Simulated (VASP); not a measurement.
# HoAuF4 (P6/mmm) in VASP: further runs, part 2 of 2

VASP 6.6.1. The steps go on from the part before.

### 3 Single point, PBE

File INCAR:

```
SYSTEM = HoAuF4
ALGO = Normal
EDIFF = 1E-6
ENCUT = 600
GGA = PE
GGA_COMPAT = .False.
ISIF = 2
ISMEAR = 0
LASPH = .True.
LCHARG = .True.
LELF = .True.
LMAXMIX = 6
LREAL = .False.
LVHAR = .True.
LWAVE = .False.
NBANDS = 60
NELM = 200
PREC = Accurate
SIGMA = 0.1
```

File KPOINTS:

```
k-points
0
Gamma
  4 2 2
  0 0 0
```

File POSCAR:

```
HoAuF4
1.0
    2.0139686379     -3.4882960056      0.0000000000
   -6.0419059135     -3.4882960056      0.0000000000
    0.0000000000      0.0000000000     -8.3406246998
Ho Au F
2 2 8
Direct
    1.0000000000      1.0000000000      0.5000000000
    0.5000000000      0.5000000000      0.5000000000
    1.0000000000      1.0000000000      0.0000000000
    0.5000000000      0.5000000000      0.0000000000
    0.5000000000      0.8333333333      0.5000000000
    1.0000000000      0.3333333333      0.5000000000
    0.0000000000      0.6666666667      0.5000000000
    0.5000000000      0.1666666667      0.5000000000
    0.0000000000      1.0000000000      0.2418764519
    0.5000000000      0.5000000000      0.2418764519
    1.0000000000      1.0000000000      0.7581235481
    0.5000000000      0.5000000000      0.7581235481
```

Potentials or basis: VASP PAW PBE potentials, release 64 (Ho_3, Au, F), 4f in core.

On the command line:

```bash
> cat potpaw_PBE.64/Ho_3/POTCAR potpaw_PBE.64/Au/POTCAR potpaw_PBE.64/F/POTCAR > POTCAR
> mpirun -np 1 vasp_std > vasp.out
```

OUTCAR:

```text
SYSTEM = HoAuF4
   EDIFF = 1E-6
   ENCUT = 600
   GGA = PE
   ISIF = 2
   ISMEAR = 0
   LASPH = .True.
   LREAL = .False.
   NELM = 200
   PREC = Accurate

 ion  position               nearest neighbor table
   1  0.000  0.000  0.500-   9 2.15  11 2.15   6 2.33   7 2.33   8 2.33   5 2.33   5 2.33   8 2.33

   2  0.500  0.500  0.500-  10 2.15  12 2.15   5 2.33   8 2.33   7 2.33   6 2.33   6 2.33   7 2.33

   3  0.000  0.000  0.000-   9 2.02  11 2.02
   4  0.500  0.500  0.000-  10 2.02  12 2.02
   5  0.500  0.833  0.500-   2 2.33   1 2.33   1 2.33
   6  0.000  0.333  0.500-   1 2.33   2 2.33   2 2.33
   7  0.000  0.667  0.500-   1 2.33   2 2.33   2 2.33
   8  0.500  0.167  0.500-   2 2.33   1 2.33   1 2.33
   9  0.000  0.000  0.242-   3 2.02   1 2.15
  10  0.500  0.500  0.242-   4 2.02   2 2.15
  11  0.000  0.000  0.758-   3 2.02   1 2.15
  12  0.500  0.500  0.758-   4 2.02   2 2.15

  LATTYP: Found a simple orthorhombic cell.
 ALAT       =     4.0279372757
 B/A-ratio  =     1.7320508075
[... 211 lines left out ...]
      4     -23.3912      2.00000
      5     -23.3304      2.00000
      6     -23.2862      2.00000
[... 745 lines left out ...]
     59       7.8905      0.00000
     60       7.8973      0.00000

------------------------ aborting loop because EDIFF is reached ----------------------------------------

  FORCE on cell =-STRESS in cart. coord.  units (eV):
  Direction    XX          YY          ZZ          XY          YZ          ZX
  --------------------------------------------------------------------------------------
  -------------------------------------------------------------------------------------
  Total        0.2237642      0.2099909      1.1165693      0.0119280      0.0000000      0.0000000
  in kB        1.5295953      1.4354445      7.6325854      0.0815370      0.0000000      0.0000000
  external PRESSURE =       3.5325417 kB  Pullay stress =       0.0000000 kB

 VOLUME and BASIS-vectors are now :
 -----------------------------------------------------------------------------
  energy-cutoff  :      600.00
  volume of cell :      234.38
      direct lattice vectors                 reciprocal lattice vectors
     2.013968638 -3.488296006  0.000000000     0.124133015 -0.215004690  0.000000000
    -6.041905913 -3.488296006  0.000000000    -0.124133015 -0.071668230  0.000000000
     0.000000000  0.000000000 -8.340624700     0.000000000  0.000000000 -0.119895096

 POSITION                                       TOTAL-FORCE (eV/Angst)
 -----------------------------------------------------------------------------------
      0.00000      0.00000     -4.17031         0.000000     -0.000000      0.000000
     -2.01397     -3.48830     -4.17031        -0.000000     -0.000000      0.000000
      0.00000      0.00000      0.00000         0.000000     -0.000000      0.000000
     -2.01397     -3.48830      0.00000        -0.000000     -0.000000      0.000000
     -4.02794     -4.65106     -4.17031         0.001192      0.000688     -0.000000
     -2.01397     -1.16277     -4.17031         0.001192      0.000688      0.000000
     -4.02794     -2.32553     -4.17031        -0.001192     -0.000688     -0.000000
     -0.00000     -2.32553     -4.17031        -0.001192     -0.000688     -0.000000
      0.00000      0.00000     -2.01740        -0.000000     -0.000000      0.088853
     -2.01397     -3.48830     -2.01740         0.000000     -0.000000      0.088853
      0.00000      0.00000     -6.32322        -0.000000     -0.000000     -0.088853
     -2.01397     -3.48830     -6.32322        -0.000000     -0.000000     -0.088853
 -----------------------------------------------------------------------------------
    total drift:                                0.000000     -0.000000     -0.000000

  FREE ENERGIE OF THE ION-ELECTRON SYSTEM (eV)
  ---------------------------------------------------
  free  energy   TOTEN  =       -64.3023722197 eV

  energy  without entropy=      -64.3023722197  energy(sigma->0) =      -64.30237222
```

OSZICAR:

```text
N       E                     dE             d eps       ncg     rms          rms(c)
DAV:   1     0.167418322543E+04    0.16742E+04   -0.43489E+04  1440   0.171E+03
DAV:   2     0.177726884838E+03   -0.14965E+04   -0.14486E+04  2200   0.585E+02
DAV:   3    -0.568956881814E+02   -0.23462E+03   -0.22757E+03  2504   0.241E+02
DAV:   4    -0.709883580316E+02   -0.14093E+02   -0.13943E+02  2328   0.625E+01
DAV:   5    -0.712894373495E+02   -0.30108E+00   -0.29921E+00  2344   0.137E+01    0.407E+01
DAV:   6    -0.644404547611E+02    0.68490E+01   -0.28276E+01  2176   0.278E+01    0.300E+01
DAV:   7    -0.643673934911E+02    0.73061E-01   -0.21245E+00  2144   0.836E+00    0.152E+01
DAV:   8    -0.643143833728E+02    0.53010E-01   -0.28998E-01  2232   0.393E+00    0.154E+00
DAV:   9    -0.643082354643E+02    0.61479E-02   -0.72819E-02  2064   0.145E+00    0.466E-01
DAV:  10    -0.643048531922E+02    0.33823E-02   -0.62026E-03  2336   0.621E-01    0.250E-01
DAV:  11    -0.643027662961E+02    0.20869E-02   -0.48886E-03  2232   0.513E-01    0.152E-01
DAV:  12    -0.643024100252E+02    0.35627E-03   -0.16293E-03  2112   0.248E-01    0.822E-02
DAV:  13    -0.643023656553E+02    0.44370E-04   -0.36787E-04  2120   0.119E-01    0.266E-02
DAV:  14    -0.643023712812E+02   -0.56259E-05   -0.63485E-05  2232   0.487E-02    0.203E-02
DAV:  15    -0.643023722197E+02   -0.93854E-06   -0.70342E-06  1936   0.156E-02
   1 F= -.64302372E+02 E0= -.64302372E+02  d E =-.497618E-11
```

stdout:

```text
POSCAR found type information on POSCAR HoAuF
 POSCAR found :  3 types and      12 ions
 scaLAPACK will be used
 LDA part: xc-table for (Slater+PW92), standard interpolation
 POSCAR, INCAR and KPOINTS ok, starting setup
 FFT: planning ... GRIDC
 FFT: planning ... GRID_SOFT
 FFT: planning ... GRID
 WAVECAR not read
 entering main loop
```

Wall time 4.7 min (1 thread of Intel Xeon (Emerald Rapids), shared host); peak memory 0.46 GiB.

Results:

```yaml
Free_energy: -64.3024 eV
Pressure: 0.4 GPa
Largest_force: 0.089 eV/Å
Band_gap_on_the_k_mesh: 2.52 eV
```

Forces on the atoms (eV/Å):
```
Ho   0.000  0.000  0.000
Ho   0.000  0.000  0.000
Au   0.000  0.000  0.000
Au   0.000  0.000  0.000
F    0.001  0.001  0.000
F    0.001  0.001  0.000
F   -0.001 -0.001  0.000
F   -0.001 -0.001  0.000
F    0.000  0.000  0.089
F    0.000  0.000  0.089
F    0.000  0.000 -0.089
F    0.000  0.000 -0.089
```

Caveat: the k points lie up to 0.45 Å⁻¹ apart; spin-orbit coupling is left out, which moves the levels of the heavy elements; the 4f electrons are frozen in the core, so they carry no moment and show no levels. A k mesh can miss the band edges.
